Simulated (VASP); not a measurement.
# Pd in VASP: relaxation of the atoms with RPBE

Aim: the relaxation of the atoms of Pd with RPBE.

All numbers are computed with VASP 6.6.1; they aren't measurements. Logs are shortened: lines on timing, memory, paths and dates and some standing lists are left out, and cuts for length are marked.

**1. The cell of the first run**

The cell holds a slab with vacuum, 6 atoms: a = 2.814 Å, b = 3.979 Å, c = 24.035 Å, α = 90.00°, β = 90.00°, γ = 90.00°.

**2. Relaxation of the atoms, RPBE**

INCAR reads:

```
  PREC = Accurate
  ENCUT = 520
  EDIFF = 1E-6
  ISMEAR = 0
  SIGMA = 0.1
  LREAL = False
  LASPH = True
  NELM = 60
  ALGO = Fast
  ISIF = 2
  LWAVE = False
  LCHARG = False
  LDIPOL = True
  IDIPOL = 3
  DIPOL = 0.5 0.5 0.500
  GGA = RP
  IBRION = 2
  NSW = 90
  EDIFFG = -0.03
  KPAR = 4
```

KPOINTS reads:

```
Automatic mesh
0
Gamma
  10 7 1
```

POSCAR reads:

```
Pd
1.0
    2.8139136277      0.0000000000      0.0000000000
    0.0000000000      3.9794748157      0.0000000000
    0.0000000000      0.0000000000     24.0347840693
Pd
6
Selective dynamics
Direct
    0.5000000000      0.5000000000      0.3536541030  F F F
    0.0000000000      0.0000000000      0.4121924618  F F F
    0.5000000000      0.5000000000      0.4707308206  F F F
    0.0000000000      0.0000000000      0.5292691794  T T T
    0.5000000000      0.5000000000      0.5878075382  T T T
    0.0000000000      0.0000000000      0.6463458970  T T T
```

Potentials or basis: VASP PAW PBE potentials, release 64 (Pd).

On the command line:

```bash
> cat potpaw_PBE.64/Pd/POTCAR > POTCAR
> mpirun -np 4 vasp_std > vasp.out
```

OUTCAR:

```text
PREC = Accurate
   ENCUT = 520
   EDIFF = 1E-6
   ISMEAR = 0
   LREAL = False
   LASPH = True
   NELM = 60
   ISIF = 2
   GGA = RP
   IBRION = 2
   NSW = 90
   EDIFFG = -0.03

 ion  position               nearest neighbor table
   1  0.500  0.500  0.354-   3 2.81   2 2.81   2 2.81   2 2.81   2 2.81
   2  0.000  0.000  0.412-   4 2.81   3 2.81   1 2.81   1 2.81   3 2.81   1 2.81   3 2.81   1 2.81
                             3 2.81
   3  0.500  0.500  0.471-   1 2.81   5 2.81   2 2.81   2 2.81   2 2.81   2 2.81   4 2.81   4 2.81
                             4 2.81   4 2.81
   4  0.000  0.000  0.529-   6 2.81   2 2.81   5 2.81   5 2.81   5 2.81   5 2.81   3 2.81   3 2.81
                             3 2.81   3 2.81
   5  0.500  0.500  0.588-   3 2.81   4 2.81   6 2.81   4 2.81   6 2.81   4 2.81   6 2.81   4 2.81
                             6 2.81
   6  0.000  0.000  0.646-   4 2.81   5 2.81   5 2.81   5 2.81   5 2.81

  LATTYP: Found a simple orthorhombic cell.
 ALAT       =     2.8139136277
 B/A-ratio  =     1.4142135624
 C/A-ratio  =     8.5414078928

  Lattice vectors:

 A1 = (   2.8139136277,   0.0000000000,   0.0000000000)
 A2 = (   0.0000000000,   3.9794748157,   0.0000000000)
 A3 = (   0.0000000000,   0.0000000000,  24.0347840693)

Analysis of symmetry for initial positions (statically):
=====================================================================
 Subroutine PRICEL returns:
 Original cell was already a primitive cell.

 Routine SETGRP: Setting up the symmetry group for a
 simple orthorhombic supercell.

 Subroutine GETGRP returns: Found  8 space group operations
 (whereof  4 operations were pure point group operations)
 out of a pool of  8 trial point group operations.

The static configuration has the point symmetry C_2v.
 The point group associated with its full space group is D_2h.

Analysis of symmetry for dynamics (positions and initial velocities):
=====================================================================
 Subroutine PRICEL returns:
 Original cell was already a primitive cell.

 Routine SETGRP: Setting up the symmetry group for a
 simple orthorhombic supercell.

 Subroutine GETGRP returns: Found  8 space group operations
 (whereof  4 operations were pure point group operations)
 out of a pool of  8 trial point group operations.

The dynamic configuration has the point symmetry C_2v.
 The point group associated with its full space group is D_2h.

Analysis of constrained symmetry for selective dynamics:
=====================================================================
 Subroutine PRICEL returns:
 Original cell was already a primitive cell.

 Routine SETGRP: Setting up the symmetry group for a
 simple orthorhombic supercell.

 Subroutine GETGRP returns: Found  4 space group operations
 (whereof  4 operations were pure point group operations)
 out of a pool of  8 trial point group operations.

The constrained configuration has the point symmetry C_2v.

 Subroutine INISYM returns: Found  4 space group operations
 (whereof  4 operations are pure point group operations),
 and found     1 'primitive' translations

----------------------------------------------------------------------------------------

                                     Primitive cell

  volume of cell :     269.1391

  direct lattice vectors                    reciprocal lattice vectors
     2.813913628  0.000000000  0.000000000     0.355376935  0.000000000  0.000000000
     0.000000000  3.979474816  0.000000000     0.000000000  0.251289441  0.000000000
     0.000000000  0.000000000 24.034784069     0.000000000  0.000000000  0.041606365

  length of vectors
     2.813913628  3.979474816 24.034784069     0.355376935  0.251289441  0.041606365

  position of ions in fractional coordinates (direct lattice)
     0.500000000  0.500000000  0.353654103
     0.000000000  0.000000000  0.412192462
     0.500000000  0.500000000  0.470730821
     0.000000000  0.000000000  0.529269179
     0.500000000  0.500000000  0.587807538
     0.000000000  0.000000000  0.646345897

  ion indices of the primitive-cell ions
   primitive index   ion index
                 1           1
                 2           2
                 3           3
                 4           4
                 5           5
                 6           6

----------------------------------------------------------------------------------------

 KPOINTS: Automatic mesh

Automatic generation of k-mesh.
 Grid dimensions read from file:
 generate k-points for:   10    7    1

 Generating k-lattice:

  Cartesian coordinates                     Fractional coordinates (reciprocal lattice)
     0.035537693  0.000000000  0.000000000     0.100000000  0.000000000  0.000000000
     0.000000000  0.035898492  0.000000000     0.000000000  0.142857143  0.000000000
     0.000000000  0.000000000  0.041606365     0.000000000  0.000000000  1.000000000

  Length of vectors
     0.035537693  0.035898492  0.041606365

  Shift w.r.t. Gamma in fractional coordinates (k-lattice)
     0.000000000  0.000000000  0.000000000

 Subroutine IBZKPT returns following result:
 ===========================================

 Found     24 irreducible k-points:

 Following reciprocal coordinates:
            Coordinates               Weight
  0.000000  0.000000  0.000000      1.000000
  0.100000  0.000000  0.000000      2.000000
  0.200000  0.000000  0.000000      2.000000
  0.300000  0.000000  0.000000      2.000000
  0.400000  0.000000  0.000000      2.000000
  0.500000  0.000000  0.000000      1.000000
[... 16 lines left out ...]
  0.400000  0.428571  0.000000      4.000000
  0.500000  0.428571  0.000000      2.000000
   k-points           NKPTS =     24   k-points in BZ     NKDIM =     24   number of bands    NBANDS=     36
   number of dos      NEDOS =    301   number of ions     NIONS =      6
   total plane-waves  NPLWV = 129600
   dimension x,y,z NGX =    24 NGY =   30 NGZ =  180
   dimension x,y,z NGXF=    48 NGYF=   60 NGZF=  360
   ions per type =               6
   NGX,Y,Z   is equivalent  to a cutoff of  14.18, 12.53, 12.45 a.u.
   NGXF,Y,Z  is equivalent  to a cutoff of  28.36, 25.07, 24.90 a.u.
 SYSTEM =  unknown system
   PREC   = accura    normal or accurate (medium, high low for compatibility)
   ISTART =      0    job   : 0-new  1-cont  2-samecut
   ICHARG =      2    charge: 1-file 2-atom 10-const
   ISPIN  =      1    spin polarized calculation?
   LNONCOLLINEAR =      F non collinear calculations
   LSORBIT =      F    spin-orbit coupling
   LASPH  =      T    aspherical Exc in radial PAW
   ENCUT  =  520.0 eV  38.22 Ry    6.18 a.u.   5.23  7.40 44.69*2*pi/ulx,y,z
   NELM   =     60;   NELMIN=  2; NELMDL= -5     # of ELM steps
   EDIFF  = 0.1E-05   stopping-criterion for ELM
   LREAL  =      F    real-space projection
   EDIFFG = -.3E-01   stopping-criterion for IOM
   NSW    =     90    number of steps for IOM
   IBRION =      2    ionic relax: 0-MD 1-quasi-New 2-CG
   NFREE  =      1    steps in history (QN), initial steepest desc. (CG)
   ISIF   =      2    stress and relaxation
   ISYM   =      2    0-nonsym 1-usesym 2-fastsym
   POTIM  = 0.5000    time-step for ionic-motion
   TEBEG  =    0.0;   TEEND  =   0.0 temperature during run
   PSTRESS=    0.0 pullay stress
   NELECT =      60.0000    total number of electrons
   NUPDOWN=      -1.0000    fix difference up-down
   EMIN   =  10.00;   EMAX   =-10.00  energy-range for DOS
   EFERMI =   0.00;   METHOD = LEGACY
   ISMEAR =     0;   SIGMA  =   0.10  broadening in eV -4-tet -1-fermi 0-gaus
   EFERMI_NEDOS =   21; number of points for ismear=-14 and -15
   IALGO  =     68    algorithm
   IMIX   =      4    mixing-type and parameters
     AMIX     =   0.40;   BMIX     =  1.00
     AMIX_MAG =   1.60;   BMIX_MAG =  1.00
  volume/ion in A,a.u.               =      44.86       302.71
  Fermi-wavevector in a.u.,A,eV,Ry     =   0.992658  1.875852 13.406773  0.985370
  Thomas-Fermi vector in A             =   2.124485
   LORBIT       =      0    0 simple, 1 ext, 2 COOP (PROOUT), +10 PAW based schemes
   GGA     = RP    functional components
   LHFCALC =     F    Hartree Fock is set to
   AEXX    =    0.0000 exact exchange contribution
   IVDW    =     0    specifies the selected vdW correction
   LEPSILON=     F    determine dielectric tensor
   LRPA    =     F    only Hartree local field effects (RPA)
 conjugate gradient relaxation of ions
 non-spin polarized calculation
 RMM-DIIS sequential band-by-band and
 Gauss-broadening in eV      SIGMA  =   0.10
  energy-cutoff  :      520.00
  volume of cell :      269.14
 maximum number of plane-waves:      7282
 NGX is ok and might be reduce to    24

--------------------------------------- Ionic step        1  -------------------------------------------

 number of electron      60.0000008 magnetization

 Free energy of the ion-electron system (eV)
  ---------------------------------------------------
  ext. energy  EPLUGINS =         0.00000000
  ---------------------------------------------------
  free energy    TOTEN  =       -25.89267042 eV

  energy without entropy =      -25.80729937  energy(sigma->0) =      -25.84998489

------------------------ aborting loop because EDIFF is reached ----------------------------------------

  FORCE on cell =-STRESS in cart. coord.  units (eV):
  Direction    XX          YY          ZZ          XY          YZ          ZX
  --------------------------------------------------------------------------------------
  -------------------------------------------------------------------------------------
  Total       -2.9895293     -2.6128618     -1.1388660      0.0000000      0.0000000      0.0000000
  in kB      -17.7965839    -15.5542932     -6.7796374      0.0000000      0.0000000      0.0000000
  external PRESSURE =     -13.3768382 kB  Pullay stress =       0.0000000 kB
[... 109 lines left out ...]
 number of electron      60.0000001 magnetization

------------------------ aborting loop because EDIFF is reached ----------------------------------------

 vacuum level on the upper side and lower side of the slab       (xc-potential included)         0.001        -0.060

  FORCE on cell =-STRESS in cart. coord.  units (eV):
  Direction    XX          YY          ZZ          XY          YZ          ZX
  --------------------------------------------------------------------------------------
  -------------------------------------------------------------------------------------
  Total       -2.6940998     -2.1140443     -0.8637524      0.0000000      0.0000000      0.0000000
  in kB      -16.0379007    -12.5848463     -5.1418939      0.0000000      0.0000000      0.0000000
  external PRESSURE =     -11.2548803 kB  Pullay stress =       0.0000000 kB
[... 21 lines left out ...]
  FREE ENERGIE OF THE ION-ELECTRON SYSTEM (eV)
  ---------------------------------------------------
  free  energy   TOTEN  =       -25.9168239499 eV

  energy  without entropy=      -25.8321101537  energy(sigma->0) =      -25.87446705

 dipolmoment           0.000000      0.000000     -0.000026 electrons x Angstroem

--------------------------------------- Ionic step        5  -------------------------------------------

 number of electron      60.0000003 magnetization

------------------------ aborting loop because EDIFF is reached ----------------------------------------
[... 35 lines left out ...]
--------------------------------------- Ionic step        6  -------------------------------------------

 number of electron      60.0000005 magnetization

 dipolmoment           0.000000      0.000000      0.001729 electrons x Angstroem

 Free energy of the ion-electron system (eV)
  ---------------------------------------------------
  ext. energy  EPLUGINS =         0.00000000
  ---------------------------------------------------
  free energy    TOTEN  =       -25.91725015 eV

  energy without entropy =      -25.83248718  energy(sigma->0) =      -25.87486867

 E-fermi :   0.1280     XC(G=0):  -5.2112

 val. band max:        0.1246605325   @ k =   0.0000   0.0000   0.0000
 cond. band min:       0.1290805240   @ k =   0.0000   0.4286   0.0000
 fundamental gap:      0.0044199915
 Fermi energy:         0.1280370335

 k-point     1 :       0.0000    0.0000    0.0000
  band No.  band energies     occupation
      1      -5.9084      2.00000
      2      -4.6823      2.00000
      3      -4.4028      2.00000
      4      -4.0378      2.00000
      5      -3.8947      2.00000
      6      -3.5147      2.00000
[... 925 lines left out ...]
     35       6.5240      0.00000
     36       6.5802      0.00000

------------------------ aborting loop because EDIFF is reached ----------------------------------------

 vacuum level on the upper side and lower side of the slab       (xc-potential included)        -0.080        -0.136

  FORCE on cell =-STRESS in cart. coord.  units (eV):
  Direction    XX          YY          ZZ          XY          YZ          ZX
  --------------------------------------------------------------------------------------
  -------------------------------------------------------------------------------------
  Total       -2.6844826     -2.0917610     -0.8849458      0.0000000      0.0000000      0.0000000
  in kB      -15.9806494    -12.4521946     -5.2680574      0.0000000      0.0000000      0.0000000
  external PRESSURE =     -11.2336338 kB  Pullay stress =       0.0000000 kB
[... 21 lines left out ...]
  FREE ENERGIE OF THE ION-ELECTRON SYSTEM (eV)
  ---------------------------------------------------
  free  energy   TOTEN  =       -25.9172501532 eV

  energy  without entropy=      -25.8324871808  energy(sigma->0) =      -25.87486867

 reached required accuracy - stopping structural energy minimisation

 vacuum level on the upper side and lower side of the slab         4.641         4.583
```

It took 7.6 min on 4 MPI ranks of Oxide Virtual Turin-like, shared host; peak memory 0.46 GiB.

Results:

```
Free energy               : -25.9173 eV
Energy gained by relaxing : 4.1 meV/atom
Ionic steps               : 6
Band gap on the k mesh    : zero (bands 30 and 31 overlap by 0.36 eV)
```

Step by step:
```
step  energy change (eV)  largest force on free atoms (eV/Å)  pressure (GPa)
   1              0.0000                              0.4068           -1.34
   2             -0.0132                              0.2826           -1.28
   3             -0.0240                              0.0580           -1.15
   4             -0.0242                              0.0770           -1.13
   5             -0.0245                              0.0385           -1.13
   6             -0.0246                              0.0211           -1.12
```

Final structure:
```xyz
6
Lattice="2.8139 0.0000 0.0000 0.0000 3.9795 0.0000 0.0000 0.0000 24.0348" Properties=species:S:1:pos:R:3 pbc="T T T"
Pd    1.4070    1.9897    8.5000
Pd    0.0000    0.0000    9.9070
Pd    1.4070    1.9897   11.3139
Pd    0.0000    0.0000   12.7324
Pd    1.4070    1.9897   14.1856
Pd    0.0000    0.0000   15.4729
```

Caveat: the PAW data sets were made with another functional, which shifts forces and pressure a little.
